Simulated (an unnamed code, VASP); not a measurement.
# One calculation of WC, two programs

```
W C
1.0
     0.00000    2.28132    2.06405
     2.28132    0.00000    2.06405
     2.28132    2.28132    0.00000
W C
1 1
Cartesian
  0.0000 0.0000 0.0000
  2.2813 2.2813 2.0641
```

Change from the starting cell: strain +0.050 along x and y, -0.050 along z, atoms carried along.

Alike in both runs: task single point; functional PBEsol; k mesh 24 × 24 × 24; occupations gaussian, width 0.15 eV; no spin polarisation.

|  | VASP | unnamed code |
| --- | --- | --- |
| version | VASP 6.6.1 | unnamed code |
| potentials or method | VASP PAW PBE potentials, release 64 (W_sv, C) | scalar-relativistic, plane waves, PAW |
| plane-wave cutoff (eV) | 520 | 420 |
| valence electrons in the cell | 18 | 18 |

|  | VASP | unnamed code | unnamed code less VASP |
| --- | --- | --- | --- |
| gap on the k mesh at the Fermi level (eV) | none | none | - |
| pressure (GPa) | -7.6 | -8.5 | -0.94 |
| traceless stress, the component that is largest in VASP (GPa) | 40.96 | 40.70 | -0.253 |

VASP's potentials were made for PBE, not for PBEsol. A gap of «none» marks a metal or a gap that the smearing closes.

Spin-orbit coupling is off throughout.

Time and hardware:

|  | VASP | unnamed code |
| --- | --- | --- |
| wall time | not given | 8.7 s |
| run on | 1 core | 2 threads |
| processor | Intel Xeon 6975P-C (Granite Rapids) | Arm Neoverse V2 |
| launch command | `mpirun -np 1 vasp_std > vasp.out` | `dft run input.yaml --threads 2 --pin off --max-ram 5120MiB --backend cpu --events-out ev --progress --plain --runs-dir out` |

Each run was timed once on a host shared with other jobs, which can slow it. A time includes anything else that the run computed. The unnamed code was a development build.
